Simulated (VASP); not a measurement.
A run of VASP 6.6.1 is set up as follows.

The input INCAR:

```
PREC = Accurate
ENCUT = 500
EDIFF = 1E-8
ISMEAR = 0
SIGMA = 0.01
LREAL = False
LASPH = True
NELM = 120
ALGO = Normal
ISIF = 2
LWAVE = False
LCHARG = False
GGA = PE
IBRION = 8
NSW = 1
LEPSILON = True
GGA_COMPAT = False
```

KPOINTS

```
Automatic mesh
0
Gamma
  8 8 8
```

Contents of POSCAR:

```
BaS
1.0
    0.0000000000      3.2142890557      3.2142890557
    3.2142890557      0.0000000000      3.2142890557
    3.2142890557      3.2142890557      0.0000000000
Ba S
1 1
Direct
    0.0000000000      0.0000000000      0.0000000000
    0.5000000000      0.5000000000      0.5000000000
```

Potentials or basis: VASP PAW PBE potentials, release 64 (Ba_sv, S).

The run is started by

```sh
$ cat potpaw_PBE.64/Ba_sv/POTCAR potpaw_PBE.64/S/POTCAR > POTCAR
$ mpirun -np 1 vasp_std > vasp.out
```

Question: Predict the electronic dielectric tensor (diagonal).

Answer: 4.84.

Question: What does it give for the Born charges (mean of the diagonal)?

Answer: Ba +2.61; S -2.61 e.

Question: What does it give for the highest phonon frequency at Γ, LO-TO splitting left out?

Answer: 142 cm⁻¹.

Phonon frequencies in cm⁻¹ (negative: imaginary):
```
              q point        frequencies
(0.000, 0.000, 0.000)  0 0 0 142 142 142
```

The PBE phonon run behind this took 5.2 min of wall time on one MPI rank of Intel Xeon Platinum 8488C (Sapphire Rapids). The host was shared with other jobs.
